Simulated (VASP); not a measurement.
# Er3Se (Pm-3m) in VASP: further runs

Er3Se is run at these levels: PBE; tasks: single point.

Program: VASP 6.6.1. These are calculated values, not measurements. Logs are shortened: lines on timing, memory, paths and dates and some standing lists are left out, and cuts for length are marked.

### 1 The cell of the first run

The structure is cubic, space group Pm-3m (No. 221). Conventional cell: a = 4.582 Å, b = 4.582 Å, c = 4.582 Å, α = 90.00°, β = 90.00°, γ = 90.00°. Within 4.3 Å of Er (site symmetry 4/mmm) lie 8 Er at 3.24 Å and 4 Se at 3.24 Å. Within 4.3 Å of Se (site symmetry m-3m) lie 12 Er at 3.24 Å.

The cell was generated, and may not be a known phase.

### 2 Single point, PBE

INCAR reads:

```
PREC = Accurate
ENCUT = 690
EDIFF = 1E-6
ISMEAR = 0
SIGMA = 0.1
LREAL = F
LASPH = T
NELM = 300
ALGO = All
ISIF = 2
LWAVE = F
LCHARG = F
GGA = PE
NBANDS = 44
GGA_COMPAT = F
LMAXMIX = 6
ISEARCH = 1
KPAR = 4
```

KPOINTS reads:

```
Automatic mesh
0
Gamma
  4 4 4
```

POSCAR reads:

```
Er3Se
1.0
    4.5816268200      0.0000000000      0.0000000000
    0.0000000000      4.5816268200      0.0000000000
    0.0000000000      0.0000000000      4.5816268200
Er Se
3 1
Direct
    0.0000000000      0.5000000000      0.5000000000
    0.5000000000      0.0000000000      0.5000000000
    0.5000000000      0.5000000000      0.0000000000
    0.0000000000      0.0000000000      0.0000000000
```

Potentials or basis: VASP PAW PBE potentials, release 64 (Er, Se).

Run with:

```
> cat potpaw_PBE.64/Er/POTCAR potpaw_PBE.64/Se/POTCAR > POTCAR
> mpirun -np 4 vasp_std > vasp.out
```

OUTCAR:

```text
PREC = Accurate
   ENCUT = 690
   EDIFF = 1E-6
   ISMEAR = 0
   LREAL = F
   LASPH = T
   NELM = 300
   ISIF = 2
   GGA = PE

 ion  position               nearest neighbor table
   1  0.000  0.500  0.500-   2 3.24   3 3.24   4 3.24   3 3.24   4 3.24   2 3.24   4 3.24   4 3.24
                             2 3.24   3 3.24   3 3.24   2 3.24
   2  0.500  0.000  0.500-   1 3.24   3 3.24   4 3.24   3 3.24   4 3.24   1 3.24   3 3.24   3 3.24
                             1 3.24   4 3.24   4 3.24   1 3.24
   3  0.500  0.500  0.000-   1 3.24   2 3.24   4 3.24   1 3.24   2 3.24   2 3.24   4 3.24   2 3.24
                             1 3.24   4 3.24   1 3.24   4 3.24
   4  0.000  0.000  0.000-   1 3.24   2 3.24   3 3.24   1 3.24   2 3.24   1 3.24   3 3.24   1 3.24
                             2 3.24   3 3.24   2 3.24   3 3.24

  LATTYP: Found a simple cubic cell.
 ALAT       =     4.5816268200

  Lattice vectors:

 A1 = (   4.5816268200,   0.0000000000,   0.0000000000)
 A2 = (   0.0000000000,   4.5816268200,   0.0000000000)
 A3 = (   0.0000000000,   0.0000000000,   4.5816268200)

Analysis of symmetry for initial positions (statically):
=====================================================================
 Subroutine PRICEL returns:
 Original cell was already a primitive cell.

 Routine SETGRP: Setting up the symmetry group for a
 simple cubic supercell.

 Subroutine GETGRP returns: Found 48 space group operations
 (whereof 48 operations were pure point group operations)
 out of a pool of 48 trial point group operations.

The static configuration has the point symmetry O_h .

Analysis of symmetry for dynamics (positions and initial velocities):
=====================================================================
 Subroutine PRICEL returns:
 Original cell was already a primitive cell.

 Routine SETGRP: Setting up the symmetry group for a
 simple cubic supercell.

 Subroutine GETGRP returns: Found 48 space group operations
 (whereof 48 operations were pure point group operations)
 out of a pool of 48 trial point group operations.

The dynamic configuration has the point symmetry O_h .

 Subroutine INISYM returns: Found 48 space group operations
 (whereof 48 operations are pure point group operations),
 and found     1 'primitive' translations

----------------------------------------------------------------------------------------

                                     Primitive cell

  volume of cell :      96.1743

  direct lattice vectors                    reciprocal lattice vectors
     4.581626820  0.000000000  0.000000000     0.218263084  0.000000000  0.000000000
     0.000000000  4.581626820  0.000000000     0.000000000  0.218263084  0.000000000
     0.000000000  0.000000000  4.581626820     0.000000000  0.000000000  0.218263084

  length of vectors
     4.581626820  4.581626820  4.581626820     0.218263084  0.218263084  0.218263084

  position of ions in fractional coordinates (direct lattice)
     0.000000000  0.500000000  0.500000000
     0.500000000  0.000000000  0.500000000
     0.500000000  0.500000000  0.000000000
     0.000000000  0.000000000  0.000000000

  ion indices of the primitive-cell ions
   primitive index   ion index
                 1           1
                 2           2
                 3           3
                 4           4

----------------------------------------------------------------------------------------

 KPOINTS: Automatic mesh

Automatic generation of k-mesh.
 Grid dimensions read from file:
 generate k-points for:    4    4    4

 Generating k-lattice:

  Cartesian coordinates                     Fractional coordinates (reciprocal lattice)
     0.054565771  0.000000000  0.000000000     0.250000000  0.000000000  0.000000000
     0.000000000  0.054565771  0.000000000     0.000000000  0.250000000  0.000000000
     0.000000000  0.000000000  0.054565771     0.000000000  0.000000000  0.250000000

  Length of vectors
     0.054565771  0.054565771  0.054565771

  Shift w.r.t. Gamma in fractional coordinates (k-lattice)
     0.000000000  0.000000000  0.000000000

 Subroutine IBZKPT returns following result:
 ===========================================

 Found     10 irreducible k-points:

 Following reciprocal coordinates:
            Coordinates               Weight
  0.000000  0.000000  0.000000      1.000000
  0.250000  0.000000  0.000000      6.000000
  0.500000  0.000000  0.000000      3.000000
  0.250000  0.250000  0.000000     12.000000
  0.500000  0.250000  0.000000     12.000000
  0.500000  0.500000  0.000000      3.000000
  0.250000  0.250000  0.250000      8.000000
  0.500000  0.250000  0.250000     12.000000
  0.500000  0.500000  0.250000      6.000000
  0.500000  0.500000  0.500000      1.000000
   k-points           NKPTS =     10   k-points in BZ     NKDIM =     10   number of bands    NBANDS=     44
   number of dos      NEDOS =    301   number of ions     NIONS =      4
   total plane-waves  NPLWV =  64000
   dimension x,y,z NGX =    40 NGY =   40 NGZ =   40
   dimension x,y,z NGXF=    80 NGYF=   80 NGZF=   80
   ions per type =               3   1
   NGX,Y,Z   is equivalent  to a cutoff of  14.51, 14.51, 14.51 a.u.
   NGXF,Y,Z  is equivalent  to a cutoff of  29.03, 29.03, 29.03 a.u.
 SYSTEM =  unknown system
   PREC   = accura    normal or accurate (medium, high low for compatibility)
   ISTART =      0    job   : 0-new  1-cont  2-samecut
   ICHARG =      2    charge: 1-file 2-atom 10-const
   ISPIN  =      1    spin polarized calculation?
   LNONCOLLINEAR =      F non collinear calculations
   LSORBIT =      F    spin-orbit coupling
   LASPH  =      T    aspherical Exc in radial PAW
   ENCUT  =  690.0 eV  50.71 Ry    7.12 a.u.   9.81  9.81  9.81*2*pi/ulx,y,z
   NELM   =    300;   NELMIN=  2; NELMDL= -5     # of ELM steps
   EDIFF  = 0.1E-05   stopping-criterion for ELM
   LREAL  =      F    real-space projection
   EDIFFG = 0.1E-04   stopping-criterion for IOM
   NSW    =      0    number of steps for IOM
   IBRION =     -1    ionic relax: 0-MD 1-quasi-New 2-CG
   NFREE  =      0    steps in history (QN), initial steepest desc. (CG)
   ISIF   =      2    stress and relaxation
   ISYM   =      2    0-nonsym 1-usesym 2-fastsym
   POTIM  = 0.5000    time-step for ionic-motion
   TEBEG  =    0.0;   TEEND  =   0.0 temperature during run
   PSTRESS=    0.0 pullay stress
   NELECT =      72.0000    total number of electrons
   NUPDOWN=      -1.0000    fix difference up-down
   EMIN   =  10.00;   EMAX   =-10.00  energy-range for DOS
   EFERMI =   0.00;   METHOD = LEGACY
   ISMEAR =     0;   SIGMA  =   0.10  broadening in eV -4-tet -1-fermi 0-gaus
   EFERMI_NEDOS =   21; number of points for ismear=-14 and -15
   IALGO  =     58    algorithm
   IMIX   =      4    mixing-type and parameters
     AMIX     =   0.40;   BMIX     =  1.00
     AMIX_MAG =   1.60;   BMIX_MAG =  1.00
  volume/ion in A,a.u.               =      24.04       162.25
  Fermi-wavevector in a.u.,A,eV,Ry     =   1.486504  2.809084 30.064696  2.209693
  Thomas-Fermi vector in A             =   2.599782
   LORBIT       =      0    0 simple, 1 ext, 2 COOP (PROOUT), +10 PAW based schemes
   GGA     = PE    functional components
   LHFCALC =     F    Hartree Fock is set to
   AEXX    =    0.0000 exact exchange contribution
   IVDW    =     0    specifies the selected vdW correction
   LEPSILON=     F    determine dielectric tensor
   LRPA    =     F    only Hartree local field effects (RPA)
 non-spin polarized calculation
 Gauss-broadening in eV      SIGMA  =   0.10
  energy-cutoff  :      690.00
  volume of cell :       96.17
 maximum number of plane-waves:      3980
 NGX is ok and might be reduce to    40

 number of electron      71.9999973 magnetization

 Free energy of the ion-electron system (eV)
  ---------------------------------------------------
  ext. energy  EPLUGINS =         0.00000000
  ---------------------------------------------------
  free energy    TOTEN  =       -17.44448273 eV

  energy without entropy =      -17.07696453  energy(sigma->0) =      -17.26072363

 E-fermi :   4.1778     XC(G=0): -10.9211

 val. band max:        4.1754431578   @ k =   0.5000   0.5000   0.0000
 cond. band min:       4.1789372277   @ k =   0.5000   0.5000   0.2500
 fundamental gap:      0.0034940699
 Fermi energy:         4.1778106144

 k-point     1 :       0.0000    0.0000    0.0000
  band No.  band energies     occupation
      1     -44.0180      2.00000
      2     -43.8761      2.00000
      3     -43.8761      2.00000
      4     -18.8924      2.00000
      5     -18.8924      2.00000
      6     -18.8924      2.00000
[... 36 lines left out ...]
     43       4.1934      0.82458
     44       4.1934      0.82446

 k-point     2 :       0.2500    0.0000    0.0000
  band No.  band energies     occupation
      1     -43.9999      2.00000
      2     -43.8942      2.00000
      3     -43.8759      2.00000
      4     -18.8152      2.00000
      5     -18.8152      2.00000
      6     -18.7857      2.00000
[... 36 lines left out ...]
     43       4.9278      0.00000
     44       5.3073      0.00000

 k-point     3 :       0.5000    0.0000    0.0000
  band No.  band energies     occupation
      1     -43.9707      2.00000
      2     -43.9234      2.00000
      3     -43.8757      2.00000
      4     -18.7051      2.00000
      5     -18.7051      2.00000
      6     -18.5681      2.00000
[... 36 lines left out ...]
     43       6.5637      0.00000
     44       9.2897      0.00000

 k-point     4 :       0.2500    0.2500    0.0000
  band No.  band energies     occupation
      1     -43.9839      2.00000
      2     -43.8996      2.00000
      3     -43.8862      2.00000
      4     -18.8737      2.00000
      5     -18.7346      2.00000
      6     -18.6129      2.00000
[... 36 lines left out ...]
     43       5.2490      0.00000
     44       6.3813      0.00000

 k-point     5 :       0.5000    0.2500    0.0000
  band No.  band energies     occupation
      1     -43.9567      2.00000
      2     -43.9232      2.00000
      3     -43.8895      2.00000
      4     -18.7630      2.00000
      5     -18.7493      2.00000
      6     -18.6114      2.00000
[... 36 lines left out ...]
     43       6.7218      0.00000
     44       7.0593      0.00000

 k-point     6 :       0.5000    0.5000    0.0000
  band No.  band energies     occupation
      1     -43.9230      2.00000
      2     -43.9229      2.00000
      3     -43.9229      2.00000
      4     -18.8824      2.00000
      5     -18.7849      2.00000
      6     -18.4420      2.00000
[... 36 lines left out ...]
     43       6.5491      0.00000
     44       6.9063      0.00000

 k-point     7 :       0.2500    0.2500    0.2500
  band No.  band energies     occupation
      1     -43.9705      2.00000
      2     -43.8994      2.00000
      3     -43.8994      2.00000
      4     -18.9626      2.00000
      5     -18.6645      2.00000
      6     -18.6645      2.00000
[... 36 lines left out ...]
     43       5.6825      0.00000
     44       5.8636      0.00000

 k-point     8 :       0.5000    0.2500    0.2500
  band No.  band energies     occupation
      1     -43.9466      2.00000
      2     -43.9229      2.00000
      3     -43.8992      2.00000
      4     -18.9419      2.00000
      5     -18.7766      2.00000
      6     -18.7109      2.00000
[... 36 lines left out ...]
     43       6.2118      0.00000
     44       6.3294      0.00000

 k-point     9 :       0.5000    0.5000    0.2500
  band No.  band energies     occupation
      1     -43.9227      2.00000
      2     -43.9227      2.00000
      3     -43.9227      2.00000
      4     -19.0271      2.00000
      5     -18.8718      2.00000
      6     -18.7339      2.00000
[... 36 lines left out ...]
     43       6.5701      0.00000
     44       6.5704      0.00000

 k-point    10 :       0.5000    0.5000    0.5000
  band No.  band energies     occupation
      1     -43.9224      2.00000
      2     -43.9224      2.00000
      3     -43.9224      2.00000
      4     -19.1765      2.00000
      5     -18.8609      2.00000
      6     -18.8609      2.00000
[... 36 lines left out ...]
     43       6.8199      0.00000
     44       6.9469      0.00000

------------------------ aborting loop because EDIFF is reached ----------------------------------------

  FORCE on cell =-STRESS in cart. coord.  units (eV):
  Direction    XX          YY          ZZ          XY          YZ          ZX
  --------------------------------------------------------------------------------------
  -------------------------------------------------------------------------------------
  Total        0.9851886      0.9851886      0.9851886     -0.0000000     -0.0000000     -0.0000000
  in kB       16.4123526     16.4123526     16.4123526     -0.0000000     -0.0000000     -0.0000000
  external PRESSURE =      16.4123526 kB  Pullay stress =       0.0000000 kB

 VOLUME and BASIS-vectors are now :
 -----------------------------------------------------------------------------
  energy-cutoff  :      690.00
  volume of cell :       96.17
      direct lattice vectors                 reciprocal lattice vectors
     4.581626820  0.000000000  0.000000000     0.218263084  0.000000000  0.000000000
     0.000000000  4.581626820  0.000000000     0.000000000  0.218263084  0.000000000
     0.000000000  0.000000000  4.581626820     0.000000000  0.000000000  0.218263084

 POSITION                                       TOTAL-FORCE (eV/Angst)
 -----------------------------------------------------------------------------------
      0.00000      2.29081      2.29081         0.000000      0.000000      0.000000
      2.29081      0.00000      2.29081         0.000000      0.000000      0.000000
      2.29081      2.29081      0.00000         0.000000      0.000000      0.000000
      0.00000      0.00000      0.00000         0.000000      0.000000      0.000000
 -----------------------------------------------------------------------------------
    total drift:                               -0.000000     -0.000000     -0.000000

  FREE ENERGIE OF THE ION-ELECTRON SYSTEM (eV)
  ---------------------------------------------------
  free  energy   TOTEN  =       -17.4444827347 eV

  energy  without entropy=      -17.0769849622  energy(sigma->0) =      -17.26073385
```

It took 6.3 min on 4 MPI ranks of AMD EPYC 7R43 (Zen 3), shared host; peak memory 0.29 GiB.

Results:

* Free energy: -17.4445 eV
* Pressure: 1.6 GPa
* Band gap on the k mesh: zero (bands 36 and 37 overlap by 0.05 eV)

Levels at points of the mesh, in eV from the Fermi level:
```tsv
k point	band 34	band 35	band 36	band 37	band 38	band 39	band 40	band 41	band 42	band 43
(0.00, 0.00, 0.00)	-0.05	-0.05	-0.05	-0.02	-0.02	-0.01	-0.01	-0.01	0.02	0.02
(0.50, 0.00, 0.00)	-0.08	-0.08	-0.06	-0.06	-0.02	0.48	0.71	0.79	1.93	2.39
(0.50, 0.50, 0.00)	-0.08	-0.04	-0.04	0.00	0.01	0.89	0.89	1.22	2.34	2.37
(0.50, 0.50, 0.50)	-0.03	-0.01	-0.01	0.01	0.01	0.01	0.04	1.68	2.49	2.64
```

Caveat: spin-orbit coupling is left out, which moves the levels of the heavy elements; the run has no spin polarisation; semilocal functionals describe open f shells poorly, which spoils levels, moments and volumes. Spin polarisation is off, so any magnetic state and its effect on volume and gap are missing.

### 3 Single point, PBE

This run uses another cell than the first one, of 25.14 Å³/atom.

INCAR reads:

```
PREC = Accurate ; ENCUT = 690
EDIFF = 1E-6 ; ISMEAR = 0
SIGMA = 0.1 ; LREAL = False
LASPH = True ; NELM = 300
ALGO = All ; ISIF = 2
LWAVE = False ; LCHARG = False
GGA = PE ; NBANDS = 44
GGA_COMPAT = False ; LMAXMIX = 6
ISEARCH = 1 ; KPAR = 4
```

KPOINTS reads:

```
regular mesh
0
Gamma
  10 10 10
```

POSCAR reads:

```
Er3Se
1.0
    4.6500882583      0.0000000000      0.0000000000
    0.0000000000      4.6500882583      0.0000000000
    0.0000000000      0.0000000000      4.6500882583
Er Se
3 1
Direct
    0.0000000000      0.5000000000      0.5000000000
    0.5000000000      0.0000000000      0.5000000000
    0.5000000000      0.5000000000      0.0000000000
    0.0000000000      0.0000000000      0.0000000000
```

Potentials or basis: VASP PAW PBE potentials, release 64 (Er, Se).

Run with:

```
> cat potpaw_PBE.64/Er/POTCAR potpaw_PBE.64/Se/POTCAR > POTCAR
> mpirun -np 4 vasp_std > vasp.out
```

Wall time 11 min (4 MPI ranks of Intel Xeon Platinum 8259CL at 2.50GHz (Skylake/Cascade Lake), shared host); peak memory 0.81 GiB.

It converged, with:

```
Free energy            : -17.4703 eV
Pressure               : 0.2 GPa
Band gap on the k mesh : zero (bands 36 and 37 overlap by 0.04 eV)
```

Levels at points of the mesh, in eV from the Fermi level:
```
           k point  band 35  band 36  band 37  band 38  band 39  band 40  band 41  band 42
(0.00, 0.00, 0.00)    -0.04    -0.04    -0.02    -0.02    -0.01    -0.01    -0.01     0.01
(0.50, 0.00, 0.00)    -0.07    -0.06    -0.06    -0.02     0.31     0.69     0.79     1.87
(0.50, 0.50, 0.00)    -0.04    -0.04    -0.01     0.01     0.84     0.84     1.14     2.24
(0.50, 0.50, 0.50)    -0.01    -0.01     0.01     0.01     0.01     0.03     1.57     2.15
```

Caveat: spin-orbit coupling is left out, which moves the levels of the heavy elements; the run has no spin polarisation; semilocal functionals describe open f shells poorly, which spoils levels, moments and volumes. Spin polarisation is off, so any magnetic state and its effect on volume and gap are missing.
